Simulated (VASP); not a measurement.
Set up this calculation in VASP 6.6.1, as the native input.

| Item | Value |
| --- | --- |
| Task | single point |
| Functional | PBE |
| Potentials or basis | VASP PAW PBE potentials, release 64 (Te, Mo_sv) |
| Cutoff | 500 eV |
| k mesh | 9 × 9 × 2 |
| Occupations | fermi-dirac, width 0.01 eV |
| Spin | no spin polarisation |
| Dipole correction | no |
| Further INCAR settings | ALGO = Normal; EDIFF = 1e-06; NBANDS = 35 |

The structure of Te2Mo lies in POSCAR:

```
Te2Mo
1.0
    3.4730397830      0.0000000000      0.0000000000
   -1.7365198915      3.0077406805      0.0000000000
    0.0000000000      0.0000000000     13.7729284451
Te Mo
4 2
Direct
    0.3341001441      0.6661083869      0.6166629198
    0.6661083869      0.3341001438      0.1166629196
    0.6658998562      0.3338916131      0.3833370806
    0.3338916134      0.6658998562      0.8833370808
    0.3337470891      0.6662529112      0.2500000001
    0.6662529112      0.3337470888      0.7500000003
```

These files were run (other wordings do the same):

INCAR

```
ALGO = Normal
EDIFF = 1E-6
ENCUT = 500
GGA = PE
GGA_COMPAT = F
ISIF = 2
ISMEAR = -1
LASPH = T
LCHARG = T
LELF = T
LREAL = F
LVHAR = T
LWAVE = F
NBANDS = 35
NELM = 120
PREC = Accurate
SIGMA = 0.01
```

KPOINTS

```
k-points
0
Gamma
  9 9 2
```

Potentials or basis: VASP PAW PBE potentials, release 64 (Te, Mo_sv).

The run is started by

```sh
$ cat potpaw_PBE.64/Te/POTCAR potpaw_PBE.64/Mo_sv/POTCAR > POTCAR
$ mpirun -np 1 vasp_std > vasp.out
```

It gave:

The pressure is 3.8 GPa, the largest force is 0.125 eV/Å and the band gap on the k mesh is 0.70 eV (least direct gap 0.95 eV).

Caveat: the cell stands under pressure; spin-orbit coupling is left out, which moves the levels of the heavy elements.

It took 7.6 min on 1 thread of Intel Xeon 8259CL (shared host), peak memory 0.38 GiB.
